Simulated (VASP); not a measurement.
# BaZnPF (P1) in VASP: single point with r2SCAN

Aim: the single point of BaZnPF with r2SCAN.

Everything below comes from runs of VASP 6.6.1. Logs are shortened: lines on timing, memory, paths and dates and some standing lists are left out, and cuts for length are marked.

## 1. The cell of the first run

The typed cell holds 8 atoms: a = 4.232 Å, b = 4.281 Å, c = 9.615 Å, α = 89.87°, β = 91.87°, γ = 88.69°.

## 2. Single point, r2SCAN

POSCAR

```
BaZnPF
1.0
    4.2307775100      0.0488762500     -0.0689982500
    0.0488762500      4.2809700000      0.0053555800
   -0.1570003900      0.0121867000      9.6139213600
Ba Zn P F
2 2 2 2
Direct
    0.2590900000      0.2690940000      0.3317540000
    0.7850470000      0.7361720000      0.6748050000
    0.2989410000      0.7613850000      0.0065750000
    0.7767350000      0.2092320000      0.0024020000
    0.7346580000      0.7805990000      0.1529850000
    0.2567390000      0.3111760000      0.8504650000
    0.2497930000      0.7695800000      0.5223170000
    0.7576190000      0.2215570000      0.4992250000
```

INCAR.step1

```
PREC = Accurate
ENCUT = 520
ISMEAR = -1
SIGMA = 0.0611
LREAL = False
LASPH = True
NELM = 100
NBANDS = 44
GGA = PE
ALGO = Normal
EDIFF = 1E-4
LWAVE = True
LCHARG = False
```

INCAR.step2

```
PREC = Accurate
ENCUT = 520
EDIFF = 1E-7
ISMEAR = -1
SIGMA = 0.0611
LREAL = False
LASPH = True
NELM = 100
ALGO = Normal
ISIF = 2
LWAVE = False
LCHARG = False
METAGGA = R2SCAN
LMIXTAU = True
NBANDS = 44
ISTART = 1
```

KPOINTS

```
regular mesh
0
Gamma
  4 4 2
```

Potentials or basis: VASP PAW PBE potentials, release 64 (Ba_sv, Zn, P, F).

Launch:

```sh
cat potpaw_PBE.64/Ba_sv/POTCAR potpaw_PBE.64/Zn/POTCAR potpaw_PBE.64/P/POTCAR potpaw_PBE.64/F/POTCAR > POTCAR
cp INCAR.step1 INCAR
mpirun -np 1 vasp_std > vasp.out
cp INCAR.step2 INCAR
mpirun -np 1 vasp_std > vasp.out
```

OUTCAR:

```text
PREC = Accurate
   ENCUT = 520
   EDIFF = 1E-7
   ISMEAR = -1
   LREAL = False
   LASPH = True
   NELM = 100
   ISIF = 2
   METAGGA = R2SCAN
   ISTART = 1

 ion  position               nearest neighbor table
   1  0.259  0.269  0.332-   8 2.62   8 2.72   7 2.81   7 2.82   5 3.38   5 3.49   5 3.49   5 3.50
                             4 3.72   3 3.78   3 3.82   2 4.38   2 4.43   2 4.50   2 4.55
   2  0.785  0.736  0.675-   7 2.50   7 2.66   8 2.67   8 2.78   6 3.12   6 3.40   6 3.59   6 3.73
                             4 3.75   3 3.80   3 3.85   4 3.87   1 4.38   1 4.43   1 4.50   1 4.55
   3  0.299  0.761  0.007-   5 2.29   6 2.45   6 2.79   5 2.81   4 2.82   4 2.89   1 3.78   2 3.80
                             1 3.82   2 3.85
   4  0.777  0.209  0.002-   5 2.35   6 2.58   6 2.63   3 2.82   5 2.85   3 2.89   1 3.72   2 3.75
                             2 3.87
   5  0.735  0.781  0.153-   3 2.29   4 2.35   3 2.81   4 2.85   1 3.38   1 3.49   1 3.49   1 3.50

   6  0.257  0.311  0.850-   3 2.45   4 2.58   4 2.63   3 2.79   2 3.12   2 3.40   2 3.59   2 3.73

   7  0.250  0.770  0.522-   2 2.50   2 2.66   1 2.81   1 2.82
   8  0.758  0.222  0.499-   1 2.62   2 2.67   1 2.72   2 2.78

  LATTYP: Found a triclinic cell.
 ALAT       =     5.9501633716
 B/A-ratio  =     0.7195184545
 C/A-ratio  =     1.6159574698
 COS(alpha) =     0.0023317161
 COS(beta)  =     0.0248717991
 COS(gamma) =     0.7032018057

  Lattice vectors:

 A1 = (   4.1819012600,  -4.2320937500,  -0.0743538300)
 A2 = (  -0.0488762500,  -4.2809700000,  -0.0053555800)
 A3 = (   0.1570003900,  -0.0121867000,  -9.6139213600)

Analysis of symmetry for initial positions (statically):
=====================================================================
 Subroutine PRICEL returns:
 Original cell was already a primitive cell.

 Routine SETGRP: Setting up the symmetry group for a
 triclinic supercell.

 Subroutine GETGRP returns: Found  1 space group operations
 (whereof  1 operations were pure point group operations)
 out of a pool of  2 trial point group operations.

The static configuration has the point symmetry C_1 .

Analysis of symmetry for dynamics (positions and initial velocities):
=====================================================================
 Subroutine PRICEL returns:
 Original cell was already a primitive cell.

 Routine SETGRP: Setting up the symmetry group for a
 triclinic supercell.
[... 113 lines left out ...]
   LREAL  =      F    real-space projection
   EDIFFG = 0.1E-05   stopping-criterion for IOM
   NSW    =      0    number of steps for IOM
   IBRION =     -1    ionic relax: 0-MD 1-quasi-New 2-CG
   NFREE  =      0    steps in history (QN), initial steepest desc. (CG)
   ISIF   =      2    stress and relaxation
   ISYM   =      2    0-nonsym 1-usesym 2-fastsym
   POTIM  = 0.5000    time-step for ionic-motion
   TEBEG  =    0.0;   TEEND  =   0.0 temperature during run
   PSTRESS=    0.0 pullay stress
   NELECT =      68.0000    total number of electrons
   NUPDOWN=      -1.0000    fix difference up-down
   EMIN   =  10.00;   EMAX   =-10.00  energy-range for DOS
   EFERMI =   0.00;   METHOD = LEGACY
   ISMEAR =    -1;   SIGMA  =   0.06  broadening in eV -4-tet -1-fermi 0-gaus
   EFERMI_NEDOS =   21; number of points for ismear=-14 and -15
   IALGO  =     38    algorithm
   IMIX   =      4    mixing-type and parameters
     AMIX     =   0.40;   BMIX     =  1.00
     AMIX_MAG =   1.60;   BMIX_MAG =  1.00
  volume/ion in A,a.u.               =      21.76       146.82
  Fermi-wavevector in a.u.,A,eV,Ry     =   1.196781  2.261589 19.487426  1.432285
  Thomas-Fermi vector in A             =   2.332713
   LORBIT       =      0    0 simple, 1 ext, 2 COOP (PROOUT), +10 PAW based schemes
   METAGGA = R2SCAN    functional components
   LHFCALC =     F    Hartree Fock is set to
   AEXX    =    0.0000 exact exchange contribution
   IVDW    =     0    specifies the selected vdW correction
   LEPSILON=     F    determine dielectric tensor
   LRPA    =     F    only Hartree local field effects (RPA)
 non-spin polarized calculation
  energy-cutoff  :      520.00
  volume of cell :      174.06
 maximum number of plane-waves:      4715
   NGX = 15   NGY = 15   NGZ = 35

 number of electron      67.9999988 magnetization

 Free energy of the ion-electron system (eV)
  ---------------------------------------------------
  ext. energy  EPLUGINS =         0.00000000
  ---------------------------------------------------
  free energy    TOTEN  =      -110.76076079 eV

  energy without entropy =     -110.76072328  energy(sigma->0) =     -110.76074203

 E-fermi :   3.0136     XC(G=0):  -9.9698

 val. band max:        2.4745477626   @ k =   0.0000   0.0000   0.5000
 cond. band min:       3.4908557239   @ k =   0.0000   0.0000   0.0000
 fundamental gap:      1.0163079613
 Fermi energy:         3.0136223407

 k-point     1 :       0.0000    0.0000    0.0000
  band No.  band energies     occupation
      1     -25.7735      2.00000
      2     -25.3661      2.00000
      3     -21.9150      2.00000
      4     -21.7903      2.00000
      5     -10.5514      2.00000
      6     -10.4114      2.00000
[... 929 lines left out ...]
     43       9.9055      0.00000
     44       9.9565      0.00000

------------------------ aborting loop because EDIFF is reached ----------------------------------------

  FORCE on cell =-STRESS in cart. coord.  units (eV):
  Direction    XX          YY          ZZ          XY          YZ          ZX
  --------------------------------------------------------------------------------------
  -------------------------------------------------------------------------------------
  Total       -1.1999384     -3.1174660     -2.2103414     -0.7790344     -0.3502686      1.3852436
  in kB      -11.0453755    -28.6961243    -20.3460863     -7.1709740     -3.2242057     12.7511010
  external PRESSURE =     -20.0291954 kB  Pullay stress =       0.0000000 kB

 VOLUME and BASIS-vectors are now :
 -----------------------------------------------------------------------------
  energy-cutoff  :      520.00
  volume of cell :      174.06
      direct lattice vectors                 reciprocal lattice vectors
     4.230777510  0.048876250 -0.068998250     0.236457449 -0.002704493  0.003864903
     0.048876250  4.280970000  0.005355580    -0.002704493  0.233623223 -0.000340309
    -0.157000390  0.012186700  9.613921360     0.001698540 -0.000149553  0.104043757

 POSITION                                       TOTAL-FORCE (eV/Angst)
 -----------------------------------------------------------------------------------
      1.05722      1.16869      3.17302        -0.168467     -0.069256      0.610305
      3.25140      3.19812      6.43730        -0.629276      0.367963     -0.227874
      1.30093      3.27416      0.04666        -0.738001     -0.158368     -0.598202
      3.29604      0.93371     -0.02938         0.020206      0.749179     -0.543758
      3.12231      3.37949      1.42428         0.758173     -0.357931      0.346326
      0.96789      1.35505      8.16026         0.278042     -0.755701      1.144144
      1.01243      3.31312      5.00840         0.407890     -0.251495     -0.684583
      3.13777      0.99159      4.74842         0.071434      0.475608     -0.046359
 -----------------------------------------------------------------------------------
    total drift:                               -0.014960      0.002022      0.002619

  FREE ENERGIE OF THE ION-ELECTRON SYSTEM (eV)
  ---------------------------------------------------
  free  energy   TOTEN  =      -110.7607607904 eV

  energy  without entropy=     -110.7607232759  energy(sigma->0) =     -110.76074203
```

OUTCAR.step1:

```text
PREC = Accurate
   ENCUT = 520
   ISMEAR = -1
   LREAL = False
   LASPH = True
   NELM = 100
[... 1186 lines left out ...]
      0.96789      1.35505      8.16026         0.263693     -0.692437      0.898207
      1.01243      3.31312      5.00840         0.385024     -0.253876     -0.635718
      3.13777      0.99159      4.74842         0.057123      0.464471     -0.053085
 -----------------------------------------------------------------------------------
    total drift:                                0.000936      0.002601     -0.001344

  FREE ENERGIE OF THE ION-ELECTRON SYSTEM (eV)
  ---------------------------------------------------
  free  energy   TOTEN  =       -34.8379028662 eV

  energy  without entropy=      -34.8376549129  energy(sigma->0) =      -34.83777889
```

Wall time 5.5 min (1 thread of Intel Xeon Platinum 8559C (Emerald Rapids), shared host); peak memory 0.37 GiB.

What came out:

```
Free energy            : -110.7608 eV
Pressure               : -2.0 GPa
Largest force          : 1.399 eV/Å
Band gap on the k mesh : 1.02 eV
```

Forces on the atoms (eV/Å):
```
Ba  -0.168 -0.069  0.610
Ba  -0.629  0.368 -0.228
Zn  -0.738 -0.158 -0.598
Zn   0.020  0.749 -0.544
P    0.758 -0.358  0.346
P    0.278 -0.756  1.144
F    0.408 -0.251 -0.685
F    0.071  0.476 -0.046
```

Stress tensor (GPa, compression positive):
```
-1.10 -0.72  1.28
-0.72 -2.87 -0.32
 1.28 -0.32 -2.03
```

Caveat: the PAW data sets were made with another functional, which shifts forces and pressure a little; spin-orbit coupling is left out, which moves the levels of the heavy elements. A k mesh can miss the band edges.
